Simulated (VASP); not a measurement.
Here is a VASP 6.6.1 calculation.

Contents of POSCAR:

```
TePdS
1.0
    3.7486444169      0.0000000000      0.0000000000
   -1.8743222085      3.2464212948      0.0000000000
    0.0000000000      0.0000000000     30.1798613056
Pd S Te
1 1 1
Direct
    0.0000000000      0.0000000000      0.3011238712
    0.3333333333      0.6666666667      0.3397945498
    0.6666666667      0.3333333333      0.2537178972
```

INCAR.step1

```
SYSTEM = TePdS
PREC = Accurate
ENCUT = 520
EDIFF = 1E-5
ISMEAR = -1
SIGMA = 0.02
LREAL = .FALSE.
LASPH = .TRUE.
NELM = 60
ALGO = Normal
ISIF = 2
LWAVE = .TRUE.
LCHARG = .FALSE.
LDIPOL = .TRUE.
IDIPOL = 3
DIPOL = 0.5 0.5 0.298
NBANDS = 18
GGA = PE
```

INCAR.step2

```
SYSTEM = TePdS
PREC = Accurate
ENCUT = 520
EDIFF = 1E-6
ISMEAR = -1
SIGMA = 0.02
LREAL = .FALSE.
LASPH = .TRUE.
NELM = 60
ALGO = Normal
ISIF = 2
LWAVE = .FALSE.
LCHARG = .FALSE.
LDIPOL = .TRUE.
IDIPOL = 3
DIPOL = 0.5 0.5 0.298
GGA = PE
LHFCALC = .TRUE.
HFSCREEN = 0.2079
PRECFOCK = Normal
NBANDS = 18
ISTART = 1
```

The input KPOINTS:

```
regular mesh
0
G
  6 6 1
  0 0 0
```

Potentials or basis: VASP PAW PBE potentials, release 64 (Pd, S, Te).

The run is started by

```sh
$ cat potpaw_PBE.64/Pd/POTCAR potpaw_PBE.64/S/POTCAR potpaw_PBE.64/Te/POTCAR > POTCAR
$ cp INCAR.step1 INCAR
$ mpirun -np 1 vasp_std > vasp.out
$ cp INCAR.step2 INCAR
$ mpirun -np 1 vasp_std > vasp.out
```

Task: Predict the band gap on the k mesh.

Result: 0.83 eV (least direct gap 1.58 eV).

Task: Predict the largest force.

Result: 0.033 eV/Å.

Forces on the atoms (eV/Å):
```
Pd   0.000  0.000  0.002
S    0.000  0.000 -0.033
Te   0.000  0.000  0.031
```

Caveat: the PAW data sets were made with another functional, which shifts forces and pressure a little; spin-orbit coupling is left out, which moves the levels of the heavy elements.

Timing: the HSE06 single point behind this (3 atoms in its input) took 1.7 h (wall time) on one MPI rank of AMD EPYC 7R43 (Zen 3). The host was shared with other jobs.
